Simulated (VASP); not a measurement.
# ZnSnN2 (P-4m2) in VASP: a series of runs

The runs below take ZnSnN2 through single point, relaxation of cell and atoms, with PBE.

All numbers are computed with VASP 6.6.1; they aren't measurements. Logs are shortened: lines on timing, memory, paths and dates and some standing lists are left out, and cuts for length are marked.

## 1. The cell of the first run

It takes space group P-4m2 (No. 115, tetragonal). Conventional cell: a = 3.412 Å, b = 3.412 Å, c = 4.765 Å, α = 90.00°, β = 90.00°, γ = 90.00°. Within 2.7 Å of Zn (site symmetry -4m2) lie 4 N at 2.07 Å. Sn (site symmetry -4m2) has 4 N at 2.10 Å within 2.8 Å. Within 2.7 Å of N (site symmetry 2mm) lie 2 Zn at 2.07 Å and 2 Sn at 2.10 Å.

## 2. Single point, PBE

INCAR

```
PREC = Accurate
ENCUT = 600
EDIFF = 1E-6
ISMEAR = 0
SIGMA = 0.15
LREAL = False
LASPH = True
NELM = 120
ALGO = Normal
ISIF = 2
LWAVE = False
LCHARG = False
GGA = PE
NBANDS = 26
GGA_COMPAT = False
```

KPOINTS

```
regular mesh
0
Gamma
  4 4 3
```

POSCAR

```
ZnSnN2
1.0
    3.4123923400      0.0000000000      0.0000000000
    0.0000000000      3.4123923400      0.0000000000
    0.0000000000      0.0000000000      4.7652995704
Zn Sn N
1 1 2
Direct
    0.0000000000      0.0000000000      0.0000000000
    0.5000000000      0.5000000000      0.5000000000
    0.0000000000      0.5000000000      0.2441671613
    0.5000000000      0.0000000000      0.7558328387
```

Potentials or basis: VASP PAW PBE potentials, release 64 (Zn, Sn_d, N).

Launch:

```sh
$ cat potpaw_PBE.64/Zn/POTCAR potpaw_PBE.64/Sn_d/POTCAR potpaw_PBE.64/N/POTCAR > POTCAR
$ mpirun -np 1 vasp_std > vasp.out
```

OUTCAR:

```text
PREC = Accurate
   ENCUT = 600
   EDIFF = 1E-6
   ISMEAR = 0
   LREAL = False
   LASPH = True
   NELM = 120
   ISIF = 2
   GGA = PE

 ion  position               nearest neighbor table
   1  0.000  0.000  0.000-   3 2.07   4 2.07   3 2.07   4 2.07   2 3.39   2 3.39   2 3.39   2 3.39
                             2 3.39   2 3.39   2 3.39   2 3.39
   2  0.500  0.500  0.500-   3 2.10   4 2.10   4 2.10   3 2.10   1 3.39   1 3.39   1 3.39   1 3.39
                             1 3.39   1 3.39   1 3.39   1 3.39
   3  0.000  0.500  0.244-   1 2.07   1 2.07   2 2.10   2 2.10
   4  0.500  0.000  0.756-   1 2.07   1 2.07   2 2.10   2 2.10

  LATTYP: Found a simple tetragonal cell.
 ALAT       =     3.4123923400
 C/A-ratio  =     1.3964688393

  Lattice vectors:

 A1 = (   3.4123923400,   0.0000000000,   0.0000000000)
 A2 = (   0.0000000000,   3.4123923400,   0.0000000000)
 A3 = (   0.0000000000,   0.0000000000,   4.7652995704)

Analysis of symmetry for initial positions (statically):
=====================================================================
 Subroutine PRICEL returns:
 Original cell was already a primitive cell.

 Routine SETGRP: Setting up the symmetry group for a
 simple tetragonal supercell.

 Subroutine GETGRP returns: Found  8 space group operations
 (whereof  8 operations were pure point group operations)
 out of a pool of 16 trial point group operations.

The static configuration has the point symmetry D_2d.

Analysis of symmetry for dynamics (positions and initial velocities):
=====================================================================
 Subroutine PRICEL returns:
 Original cell was already a primitive cell.

 Routine SETGRP: Setting up the symmetry group for a
 simple tetragonal supercell.

 Subroutine GETGRP returns: Found  8 space group operations
 (whereof  8 operations were pure point group operations)
 out of a pool of 16 trial point group operations.

The dynamic configuration has the point symmetry D_2d.

 Subroutine INISYM returns: Found  8 space group operations
 (whereof  8 operations are pure point group operations),
 and found     1 'primitive' translations

----------------------------------------------------------------------------------------

                                     Primitive cell

  volume of cell :      55.4892

  direct lattice vectors                    reciprocal lattice vectors
     3.412392340  0.000000000  0.000000000     0.293049538  0.000000000  0.000000000
     0.000000000  3.412392340  0.000000000     0.000000000  0.293049538  0.000000000
     0.000000000  0.000000000  4.765299570     0.000000000  0.000000000  0.209850396

  length of vectors
     3.412392340  3.412392340  4.765299570     0.293049538  0.293049538  0.209850396

  position of ions in fractional coordinates (direct lattice)
     0.000000000  0.000000000  0.000000000
     0.500000000  0.500000000  0.500000000
     0.000000000  0.500000000  0.244167161
     0.500000000  0.000000000  0.755832839

  ion indices of the primitive-cell ions
   primitive index   ion index
                 1           1
                 2           2
                 3           3
                 4           4

----------------------------------------------------------------------------------------

 KPOINTS: regular mesh

Automatic generation of k-mesh.
 Grid dimensions read from file:
 generate k-points for:    4    4    3

 Generating k-lattice:

  Cartesian coordinates                     Fractional coordinates (reciprocal lattice)
     0.073262385  0.000000000  0.000000000     0.250000000  0.000000000  0.000000000
     0.000000000  0.073262385  0.000000000     0.000000000  0.250000000  0.000000000
     0.000000000  0.000000000  0.069950132     0.000000000  0.000000000  0.333333333

  Length of vectors
     0.073262385  0.073262385  0.069950132

  Shift w.r.t. Gamma in fractional coordinates (k-lattice)
     0.000000000  0.000000000  0.000000000

 Subroutine IBZKPT returns following result:
 ===========================================

 Found     12 irreducible k-points:

 Following reciprocal coordinates:
            Coordinates               Weight
  0.000000  0.000000  0.000000      1.000000
  0.250000  0.000000  0.000000      4.000000
  0.500000  0.000000  0.000000      2.000000
  0.250000  0.250000  0.000000      4.000000
  0.500000  0.250000  0.000000      4.000000
  0.500000  0.500000  0.000000      1.000000
  0.000000  0.000000  0.333333      2.000000
  0.250000  0.000000  0.333333      8.000000
  0.500000  0.000000  0.333333      4.000000
  0.250000  0.250000  0.333333      8.000000
  0.500000  0.250000  0.333333      8.000000
  0.500000  0.500000  0.333333      2.000000
   k-points           NKPTS =     12   k-points in BZ     NKDIM =     12   number of bands    NBANDS=     26
   number of dos      NEDOS =    301   number of ions     NIONS =      4
   total plane-waves  NPLWV =  31360
   dimension x,y,z NGX =    28 NGY =   28 NGZ =   40
   dimension x,y,z NGXF=    56 NGYF=   56 NGZF=   80
   ions per type =               1   1   2
   NGX,Y,Z   is equivalent  to a cutoff of  13.64, 13.64, 13.95 a.u.
   NGXF,Y,Z  is equivalent  to a cutoff of  27.28, 27.28, 27.91 a.u.
 SYSTEM =  unknown system
   PREC   = accura    normal or accurate (medium, high low for compatibility)
   ISTART =      0    job   : 0-new  1-cont  2-samecut
   ICHARG =      2    charge: 1-file 2-atom 10-const
   ISPIN  =      1    spin polarized calculation?
   LNONCOLLINEAR =      F non collinear calculations
   LSORBIT =      F    spin-orbit coupling
   LASPH  =      T    aspherical Exc in radial PAW
   ENCUT  =  600.0 eV  44.10 Ry    6.64 a.u.   6.82  6.82  9.52*2*pi/ulx,y,z
   NELM   =    120;   NELMIN=  2; NELMDL= -5     # of ELM steps
   EDIFF  = 0.1E-05   stopping-criterion for ELM
   LREAL  =      F    real-space projection
   EDIFFG = 0.1E-04   stopping-criterion for IOM
   NSW    =      0    number of steps for IOM
   IBRION =     -1    ionic relax: 0-MD 1-quasi-New 2-CG
   NFREE  =      0    steps in history (QN), initial steepest desc. (CG)
   ISIF   =      2    stress and relaxation
   ISYM   =      2    0-nonsym 1-usesym 2-fastsym
   POTIM  = 0.5000    time-step for ionic-motion
   TEBEG  =    0.0;   TEEND  =   0.0 temperature during run
   PSTRESS=    0.0 pullay stress
   NELECT =      36.0000    total number of electrons
   NUPDOWN=      -1.0000    fix difference up-down
   EMIN   =  10.00;   EMAX   =-10.00  energy-range for DOS
   EFERMI =   0.00;   METHOD = LEGACY
   ISMEAR =     0;   SIGMA  =   0.15  broadening in eV -4-tet -1-fermi 0-gaus
   EFERMI_NEDOS =   21; number of points for ismear=-14 and -15
   IALGO  =     38    algorithm
   IMIX   =      4    mixing-type and parameters
     AMIX     =   0.40;   BMIX     =  1.00
     AMIX_MAG =   1.60;   BMIX_MAG =  1.00
  volume/ion in A,a.u.               =      13.87        93.61
  Fermi-wavevector in a.u.,A,eV,Ry     =   1.417228  2.678172 27.327768  2.008534
  Thomas-Fermi vector in A             =   2.538480
   LORBIT       =      0    0 simple, 1 ext, 2 COOP (PROOUT), +10 PAW based schemes
   GGA     = PE    functional components
   LHFCALC =     F    Hartree Fock is set to
   AEXX    =    0.0000 exact exchange contribution
   IVDW    =     0    specifies the selected vdW correction
   LEPSILON=     F    determine dielectric tensor
   LRPA    =     F    only Hartree local field effects (RPA)
 non-spin polarized calculation
 Gauss-broadening in eV      SIGMA  =   0.15
  energy-cutoff  :      600.00
  volume of cell :       55.49
 maximum number of plane-waves:      1868
 NGX is ok and might be reduce to    28
   NGX = 13   NGY = 13   NGZ = 19

 number of electron      35.9999996 magnetization

 Free energy of the ion-electron system (eV)
  ---------------------------------------------------
  ext. energy  EPLUGINS =         0.00000000
  ---------------------------------------------------
  free energy    TOTEN  =       -21.36201133 eV

  energy without entropy =      -21.35613160  energy(sigma->0) =      -21.35907147

 E-fermi :   5.1643     XC(G=0): -10.9302

 val. band max:        5.1122257297   @ k =   0.0000   0.0000   0.0000
 cond. band min:       7.2066896441   @ k =   0.2500   0.0000   0.0000
 fundamental gap:      2.0944639144
 Fermi energy:         5.1642592087

 k-point     1 :       0.0000    0.0000    0.0000
  band No.  band energies     occupation
      1     -15.9869      2.00000
      2     -15.7302      2.00000
      3     -15.7302      2.00000
      4     -15.7053      2.00000
      5     -15.5833      2.00000
      6     -10.3102      2.00000
[... 18 lines left out ...]
     25      15.0151      0.00000
     26      17.7524      0.00000

 k-point     2 :       0.2500    0.0000    0.0000
  band No.  band energies     occupation
      1     -15.9286      2.00000
      2     -15.7954      2.00000
      3     -15.7265      2.00000
      4     -15.6730      2.00000
      5     -15.6062      2.00000
      6      -9.7902      2.00000
[... 18 lines left out ...]
     25      14.6929      0.00000
     26      17.0364      0.00000

 k-point     3 :       0.5000    0.0000    0.0000
  band No.  band energies     occupation
      1     -15.8945      2.00000
      2     -15.8443      2.00000
      3     -15.7227      2.00000
      4     -15.6307      2.00000
      5     -15.6290      2.00000
      6      -8.8379      2.00000
[... 18 lines left out ...]
     25      14.0538      0.00000
     26      16.4331      0.00000

 k-point     4 :       0.2500    0.2500    0.0000
  band No.  band energies     occupation
      1     -15.8848      2.00000
      2     -15.8109      2.00000
      3     -15.7299      2.00000
      4     -15.6600      2.00000
      5     -15.6325      2.00000
      6      -9.3084      2.00000
[... 18 lines left out ...]
     25      15.4535      0.00000
     26      15.7817      0.00000
[... 148 lines left out ...]
      1     -15.8879      2.00000
      2     -15.8127      2.00000
      3     -15.7308      2.00000
      4     -15.6564      2.00000
      5     -15.6322      2.00000
      6      -9.0649      2.00000
[... 18 lines left out ...]
     25      15.6936      0.00000
     26      15.8632      0.00000

 k-point    11 :       0.5000    0.2500    0.3333
  band No.  band energies     occupation
      1     -15.8927      2.00000
      2     -15.8362      2.00000
      3     -15.6980      2.00000
      4     -15.6584      2.00000
      5     -15.6208      2.00000
      6      -8.3902      2.00000
[... 18 lines left out ...]
     25      15.3220      0.00000
     26      16.1778      0.00000

 k-point    12 :       0.5000    0.5000    0.3333
  band No.  band energies     occupation
      1     -15.8853      2.00000
      2     -15.8853      2.00000
      3     -15.6874      2.00000
      4     -15.6182      2.00000
      5     -15.6089      2.00000
      6      -7.8976      2.00000
[... 18 lines left out ...]
     25      15.0713      0.00000
     26      15.0713      0.00000

------------------------ aborting loop because EDIFF is reached ----------------------------------------

  FORCE on cell =-STRESS in cart. coord.  units (eV):
  Direction    XX          YY          ZZ          XY          YZ          ZX
  --------------------------------------------------------------------------------------
  -------------------------------------------------------------------------------------
  Total        0.2342394      0.2342394      0.0370323      0.0000000      0.0000000     -0.0000000
  in kB        6.7633585      6.7633585      1.0692610      0.0000000      0.0000000     -0.0000000
  external PRESSURE =       4.8653260 kB  Pullay stress =       0.0000000 kB

 VOLUME and BASIS-vectors are now :
 -----------------------------------------------------------------------------
  energy-cutoff  :      600.00
  volume of cell :       55.49
      direct lattice vectors                 reciprocal lattice vectors
     3.412392340  0.000000000  0.000000000     0.293049538  0.000000000  0.000000000
     0.000000000  3.412392340  0.000000000     0.000000000  0.293049538  0.000000000
     0.000000000  0.000000000  4.765299570     0.000000000  0.000000000  0.209850396

 POSITION                                       TOTAL-FORCE (eV/Angst)
 -----------------------------------------------------------------------------------
      0.00000      0.00000      0.00000        -0.000000     -0.000000      0.000000
      1.70620      1.70620      2.38265         0.000000      0.000000      0.000000
      0.00000      1.70620      1.16353         0.000000     -0.000000      0.009738
      1.70620      0.00000      3.60177         0.000000     -0.000000     -0.009738
 -----------------------------------------------------------------------------------
    total drift:                               -0.000000      0.000000      0.000000

  FREE ENERGIE OF THE ION-ELECTRON SYSTEM (eV)
  ---------------------------------------------------
  free  energy   TOTEN  =       -21.3620113342 eV

  energy  without entropy=      -21.3561315986  energy(sigma->0) =      -21.35907147
```

Wall time 28 s (1 thread of Intel Xeon 8481C, shared host); peak memory 0.18 GiB.

What came out:

```
Free energy            : -21.3620 eV
Pressure               : 0.5 GPa
Largest force          : 0.010 eV/Å
Band gap on the k mesh : zero (filled and empty bands touch)
```

Forces in eV/Å, atoms in the order of the input:
```
Zn   0.000  0.000  0.000
Sn   0.000  0.000  0.000
N    0.000  0.000  0.010
N    0.000  0.000 -0.010
```

Stress tensor (GPa, compression positive):
```
0.68 0.00 0.00
0.00 0.68 0.00
0.00 0.00 0.11
```

Caveat: the k points lie up to 0.46 Å⁻¹ apart; semilocal functionals underestimate gaps, and a narrow one can read as zero; spin-orbit coupling is left out, which moves the levels of the heavy elements.

## 3. Relaxation of cell and atoms, PBE

This run uses another cell than the first one, of 13.79 Å³/atom.

INCAR

```
SYSTEM = ZnSnN2
  PREC = Accurate
  ENCUT = 600
  EDIFF = 1E-7
  ISMEAR = 0
  SIGMA = 0.15
  LREAL = .FALSE.
  LASPH = .TRUE.
  NELM = 120
  ALGO = Normal
  ISIF = 3
  LWAVE = .FALSE.
  LCHARG = .FALSE.
  GGA = PE
  IBRION = 2
  NSW = 36
  EDIFFG = -0.08
  GGA_COMPAT = .FALSE.
  NELMIN = 4
```

KPOINTS

```
Automatic mesh
0
G
  4 4 3
  0 0 0
```

POSCAR

```
ZnSnN2
1.0
    3.3900000000      0.0000000000      0.0000000000
    0.0000000000      3.3900000000      0.0000000000
    0.0000000000      0.0000000000      4.8000000000
Zn Sn N
1 1 2
Direct
    0.0000000000      0.0000000000      0.0000000000
    0.5000000000      0.5000000000      0.5000000000
    0.0000000000      0.5000000000      0.2600000000
    0.5000000000      0.0000000000      0.7400000000
```

Potentials or basis: VASP PAW PBE potentials, release 64 (Zn, Sn_d, N).

Launch:

```sh
$ cat potpaw_PBE.64/Zn/POTCAR potpaw_PBE.64/Sn_d/POTCAR potpaw_PBE.64/N/POTCAR > POTCAR
$ mpirun -np 1 vasp_std > vasp.out
```

It took 1.7 min on 1 thread of Intel Xeon 8481C, shared host; peak memory 0.19 GiB.

It converged, with:

* Free energy: -21.3608 eV
* Relaxed volume: 13.92 Å³/atom
* Relaxed cell: a = 3.409 Å, b = 3.409 Å, c = 4.792 Å, α = 90.00°, β = 90.00°, γ = 90.00°
* Space group after relaxing (to 0.1 Å): P-4m2 (No. 115)
* Energy gained by relaxing: 24.2 meV/atom
* Ionic steps: 4
* Pressure after relaxing: 0.1 GPa
* Largest force after relaxing: 0.008 eV/Å
* Band gap on the k mesh: zero (filled and empty bands touch)

Forces in eV/Å, atoms in the order of the input:
```
Zn   0.000  0.000  0.000
Sn   0.000  0.000  0.000
N    0.000  0.000  0.008
N    0.000  0.000 -0.008
```

Stress tensor (GPa, compression positive):
```
 0.43  0.00  0.00
 0.00  0.43  0.00
 0.00  0.00 -0.57
```

The path:
| step | energy change (eV) | largest force (eV/Å) | pressure (GPa) | volume (Å³) |
| --- | --- | --- | --- | --- |
| 1 | 0.0000 | 1.2444 | 3.21 | 55.16 |
| 2 | -0.0755 | 0.1133 | -3.52 | 57.40 |
| 3 | -0.0786 | 0.2885 | -2.51 | 57.01 |
| 4 | -0.0966 | 0.0082 | 0.10 | 55.67 |

Final structure:
```
Zn Sn N
1.0
     3.40863    0.00000    0.00000
     0.00000    3.40863    0.00000
     0.00000    0.00000    4.79165
Zn Sn N
1 1 2
Direct
  0.00000 0.00000 0.00000
  0.50000 0.50000 0.50000
  0.00000 0.50000 0.24451
  0.50000 0.00000 0.75549
```

Levels at points of the mesh, in eV from the Fermi level:
```csv
k point,band 16,band 17,band 18,band 19,band 20,band 21
"(0.00, 0.00, 0.00)",-0.16,-0.10,-0.05,-0.05,2.61,5.95
"(0.50, 0.00, 0.00)",-2.73,-1.71,-0.55,3.57,5.31,6.00
"(0.50, 0.50, 0.00)",-2.55,-2.55,-1.91,2.71,2.71,4.73
```

Caveat: the k points lie up to 0.46 Å⁻¹ apart in the final cell; semilocal functionals underestimate gaps, and a narrow one can read as zero; spin-orbit coupling is left out, which moves the levels of the heavy elements.

The gap in the log of VASP goes by the Fermi energy; the results here count the filled bands.